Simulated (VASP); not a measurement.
**GeH16C40: single point with PBEsol**

GeH16C40, a slab with vacuum:

```xyz
57
Lattice="5.0487 0.0000 0.0000 0.0000 10.0975 0.0000 0.0000 0.0000 16.1647" Properties=species:S:1:pos:R:3 pbc="T T T"
H     2.1598    0.0000    1.0000
H     0.3646    0.0000    1.0000
H     4.6842    0.0000    1.0000
H     2.8890    0.0000    1.0000
H     2.1598    2.5244    1.0000
H     0.3646    2.5244    1.0000
H     4.6842    2.5244    1.0000
H     2.8890    2.5244    1.0000
H     2.1598    5.0487    1.0000
H     0.3646    5.0487    1.0000
H     4.6842    5.0487    1.0000
H     2.8890    5.0487    1.0000
H     2.1598    7.5731    1.0000
H     0.3646    7.5731    1.0000
H     4.6842    7.5731    1.0000
H     2.8890    7.5731    1.0000
C     1.2622    0.0000    1.6347
C     3.7866    0.0000    1.6347
C     1.2622    2.5244    1.6347
C     3.7866    2.5244    1.6347
C     1.2622    5.0487    1.6347
C     3.7866    5.0487    1.6347
C     1.2622    7.5731    1.6347
C     3.7866    7.5731    1.6347
C     1.2622    1.2622    2.5272
C     3.7866    1.2622    2.5272
C     1.2622    3.7866    2.5272
C     3.7866    3.7866    2.5272
C     1.2622    6.3109    2.5272
C     3.7866    6.3109    2.5272
C     1.2622    8.8353    2.5272
C     3.7866    8.8353    2.5272
C     0.0119    1.2843    3.3405
C     2.5114    1.2769    3.3299
C    -0.0078    3.7864    3.4845
C     2.5334    3.7865    3.4705
C     0.0119    6.2890    3.3404
C     2.5115    6.2962    3.3298
C     0.0092    8.8352    3.5249
C     2.5165    8.8352    3.5205
C     0.0219    0.1021    4.3810
C     2.5051    0.1034    4.3712
C    -0.0011    2.4661    4.3164
C     2.5269    2.4579    4.2939
C    -0.0008    5.1067    4.3163
C     2.5269    5.1150    4.2938
C     0.0218    7.4707    4.3809
C     2.5050    7.4694    4.3711
C     1.2656    0.5806    5.0743
C     3.7857    0.6109    5.0089
C     1.2594    2.1486    5.1276
C     3.7828    2.0189    5.0263
C     1.2596    5.4240    5.1275
C     3.7829    5.5543    5.0255
C     1.2655    6.9921    5.0741
C     3.7856    6.9622    5.0090
Ge    1.7188    3.7857    6.4981
```

```yaml
Program: VASP 6.6.1
Task: single point
Functional: PBEsol
Potentials_or_basis: VASP PAW PBE potentials, release 64 (H, C, Ge_d)
Cutoff: 520 eV
k_mesh: 2 × 1 × 1
Occupations: fermi-dirac, width 0.02 eV
Spin: no spin polarisation
Dipole_correction: no
Further_INCAR_settings: LREAL = Auto; ALGO = Normal; EDIFF = 1e-06; NBANDS = 129; NELMDL = -8
```

The largest force is 8.955 eV/Å and the band gap on the k mesh is zero (bands 95 and 96 overlap by 0.07 eV).

Forces in eV/Å, atoms in the order of the input:
```
H   -8.953 -0.059  0.039
H    8.955 -0.062  0.035
H   -8.942 -0.055  0.041
H    8.941 -0.055  0.045
H   -8.914  0.046  0.027
H    8.915  0.036  0.037
H   -8.941  0.038 -0.002
H    8.938  0.032  0.004
H   -8.914 -0.046  0.027
H    8.915 -0.036  0.037
H   -8.941 -0.038 -0.002
H    8.939 -0.032  0.004
H   -8.953  0.059  0.039
H    8.955  0.062  0.035
H   -8.942  0.055  0.040
H    8.941  0.055  0.045
C   -0.045 -0.177  1.266
C    0.037 -0.145  1.358
C   -0.014  0.265  1.122
C    0.035  0.141  1.081
C   -0.015 -0.264  1.123
C    0.035 -0.140  1.082
C   -0.044  0.177  1.265
C    0.037  0.146  1.357
C   -0.083 -0.143 -3.644
C    0.053 -0.041 -3.176
C   -0.057 -0.002  0.317
C    0.078 -0.001  0.086
C   -0.081  0.144 -3.647
C    0.054  0.042 -3.179
C    0.006 -0.001  1.254
C    0.007 -0.001  1.468
C   -0.001 -0.018 -0.012
C    0.010 -0.011 -0.015
C   -0.006  0.002  0.015
C   -0.004 -0.001  0.007
C    0.004  0.008 -0.008
C    0.003  0.006 -0.016
C   -0.005  0.000  0.003
C   -0.004  0.002  0.000
C   -0.009 -0.053 -0.011
C   -0.001 -0.054 -0.005
C    0.009  0.047  0.010
C   -0.014  0.039  0.009
C    0.004 -0.042  0.007
C   -0.009 -0.040  0.005
C   -0.006  0.057 -0.011
C    0.000  0.059 -0.004
C    0.003 -0.009  0.049
C    0.000 -0.049  0.041
C    0.004  0.019  0.053
C    0.010  0.061  0.060
C   -0.001 -0.014  0.055
C    0.009 -0.062  0.072
C    0.002  0.010  0.053
C    0.004  0.045  0.040
Ge  -0.001  0.001  0.016
```

Levels at points of the mesh, in eV from the Fermi level:
```tsv
k point	band 91	band 92	band 93	band 94	band 95	band 96	band 97	band 98	band 99	band 100
(0.00, 0.00, 0.00)	-0.87	-0.62	-0.41	-0.37	-0.31	-0.03	0.58	1.15	1.32	1.96
(0.50, 0.00, 0.00)	-2.12	-1.63	-1.23	-1.05	0.03	0.30	0.30	1.29	1.74	3.03
```

Run time: 13 min on 1 thread of Oxide Virtual Turin-like Processor (shared host), peak memory 0.77 GiB.

Caveat: the k points lie up to 0.62 Å⁻¹ apart; there is no dipole correction, which matters where the two faces differ; the PAW data sets were made with another functional, which shifts forces and pressure a little.
